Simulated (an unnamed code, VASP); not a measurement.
GeSb2: VASP beside the unnamed code

INCAR

```
PREC     = Accurate       # precision mode
ENCUT    = 500            # plane-wave cutoff, eV
EDIFF    = 1E-7           # SCF threshold, eV
ISMEAR   = 0              # smearing method
SIGMA    = 0.1            # smearing width, eV
LREAL    = F              # projectors in reciprocal space
LASPH    = T              # aspherical terms in the spheres
NELM     = 120            # most SCF steps
ALGO     = Normal         # electronic algorithm
ISIF     = 3              # what is computed and relaxed
LWAVE    = F              # write WAVECAR
LCHARG   = F              # write CHGCAR
GGA      = PE             # functional
IBRION   = 2              # ionic algorithm
NSW      = 90             # ionic steps
EDIFFG   = -0.04          # ionic threshold
GGA_COMPAT= F            
NELMIN   = 4
```

KPOINTS

```
regular mesh
0
Gamma
  4 4 4
```

Contents of POSCAR:

```
GeSb2
1.0
    5.2446859008      0.0000000000      0.0000000000
    0.0000000000      6.4010986675      0.0000000000
    0.0000000000      0.0000000000      3.9959961154
Ge Sb
2 4
Direct
    0.0000000000      0.0000000000      0.0000000000
    0.5000000000      0.5000000000      0.5000000000
    0.2004000000      0.3787000000      0.0000000000
    0.7996000000      0.6213000000      0.0000000000
    0.7004000000      0.1213000000      0.5000000000
    0.2996000000      0.8787000000      0.5000000000
```

Input for the unnamed code:

```yaml
crystal:
  lattice:
    - [5.2446859008, 0.0, 0.0]
    - [0.0, 6.4010986675, 0.0]
    - [0.0, 0.0, 3.9959961154]
  atoms:
    - { symbol: Ge, position: [0.0, 0.0, 0.0] }
    - { symbol: Ge, position: [0.5, 0.5, 0.5] }
    - { symbol: Sb, position: [0.2004, 0.3787, 0.0] }
    - { symbol: Sb, position: [0.7996, 0.6213, 0.0] }
    - { symbol: Sb, position: [0.7004, 0.1213, 0.5] }
    - { symbol: Sb, position: [0.2996, 0.8787, 0.5] }
basis:
  ecutwfc: 420
kpoints:
  mp_grid: { grid: [4, 4, 4] }
hamiltonian:
  xc: pbe
scf:
  occupations: { method: gaussian, width: 0.1 }
  lower_state_search: "off"
output:
  forces: true
  stress: true
  eigenvalues: true
relax:
  adjacent_minimum: "off"
  f_tol: 0.04
  max_steps: 70
  cell: { stress_tol: 0.4 }
```

Alike in both runs: task relaxation of cell and atoms; functional PBE; k mesh 4 × 4 × 4; occupations gaussian, width 0.1 eV; no spin polarisation.

```csv
,VASP,unnamed code
version,VASP 6.6.1,unnamed code
potentials or method,"VASP PAW PBE potentials, release 64 (Ge_d, Sb)","scalar-relativistic, plane waves, PAW"
plane-wave cutoff (eV),500,420
valence electrons in the cell,48,88
```

```tsv
	VASP	unnamed code	unnamed code less VASP
gap on the k mesh at the Fermi level, each at its own relaxed structure (eV)	none	none	-
relaxed volume (Å³/atom)	27.87	28.08	+0.201
relaxed length of the cell vector where the two differ most in proportion (Å)	3.904	3.924	+0.0199
```

A gap of «none» marks a metal or a gap that the smearing closes. VASP's potentials hold 48 valence electrons a cell and the unnamed code's 88, so a difference there can come from the potentials and not from the codes.

The k mesh is coarse, so the values compare programs but aren't converged. Spin-orbit coupling is off throughout. Noted on VASP's run: the volume moved by over 15 %.

Time and hardware:

|  | VASP | unnamed code |
| --- | --- | --- |
| wall time | not given | 165 s |
| run on | 1 core | 1 thread |
| processor | AMD EPYC 9R45 (Zen 5) | Arm Neoverse V1 |
| launch command | `mpirun -np 1 vasp_std > vasp.out` | `dft run input.yaml --threads 1 --pin off --max-ram 2560MiB --backend cpu --events-out ev --progress --plain --runs-dir out` |

Each time is that of a single run on a host shared with other jobs, which can slow it. The unnamed code's time covers its whole relaxation, of 9 steps. The unnamed code was a development build. These times show the scale of the cost.
